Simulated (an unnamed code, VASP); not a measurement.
## Sb2Se3 in VASP and in the unnamed code

```
Sb Se
1.0
    11.79400    0.00000    0.00000
     0.00000    3.98600    0.00000
     0.00000    0.00000   11.64800
Sb Se
8 12
Direct
  0.53040 0.25000 0.17210
  0.96960 0.75000 0.67210
  0.03040 0.25000 0.32790
  0.46960 0.75000 0.82790
  0.64750 0.75000 0.46040
  0.85250 0.25000 0.96040
  0.14750 0.75000 0.03960
  0.35250 0.25000 0.53960
  0.62890 0.75000 0.05530
  0.87110 0.25000 0.55530
  0.12890 0.75000 0.44470
  0.37110 0.25000 0.94470
  0.71410 0.25000 0.30510
  0.78590 0.75000 0.80510
  0.21410 0.25000 0.19490
  0.28590 0.75000 0.69490
  0.44640 0.75000 0.37130
  0.05360 0.25000 0.87130
  0.94640 0.75000 0.12870
  0.55360 0.25000 0.62870
```

Alike in both runs: task electric field gradients; functional PBE; k mesh 3 × 7 × 3; occupations fermi-dirac, width 0.02 eV; no spin polarisation.

|  | VASP | unnamed code |
| --- | --- | --- |
| version | VASP 6.6.1 | unnamed code |
| potentials or method | VASP PAW PBE potentials, release 64 (Sb, Se) | plane-wave PAW, scalar-relativistic |
| plane-wave cutoff (eV) | 520 | 420 |
| valence electrons in the cell | 112 | 312 |

VASP gave:

| Quantity | Value |
| --- | --- |
| gap on the k mesh at the Fermi level (eV) | 0.95 |
| pressure (GPa) | 2.4 |
| traceless stress, the component that is largest in VASP (GPa) | 0.62 |
| rms of the force components (eV/Å) | 0.168 |
| size of Vzz on the site where it differs most (V/Å²) | 274.7 |

Problem. Which values does the unnamed code return?

Solution. gap on the k mesh at the Fermi level (eV): 0.97; pressure (GPa): 2.4; traceless stress, the component that is largest in VASP (GPa): 0.56; rms of the force components (eV/Å): 0.150; size of Vzz on the site where it differs most (V/Å²): 285.1.

Atom by atom the forces differ by 0.019 eV/Å (rms over components). VASP's potentials hold 112 valence electrons a cell and the unnamed code's 312, so a difference there can come from the potentials and not from the codes.

Spin-orbit coupling is off throughout.

Cost of the runs:

|  | VASP | unnamed code |
| --- | --- | --- |
| wall time | not given | 148 s |
| run on | 2 cores (one MPI rank each) | 2 threads |
| processor | Intel Xeon Platinum 8559C (Emerald Rapids) | Intel Xeon at 2.5 GHz (Skylake/Cascade Lake) |
| launch command | `mpirun -np 2 vasp_std > vasp.out` | `dft run input.yaml --threads 2 --pin off --max-ram 5120MiB --backend cpu --events-out ev --progress --plain --runs-dir out` |

Each run was timed once on a host shared with other jobs, which can slow it. A run may also have computed things that aren't shown. The unnamed code was a development build. These times show the scale of the cost.
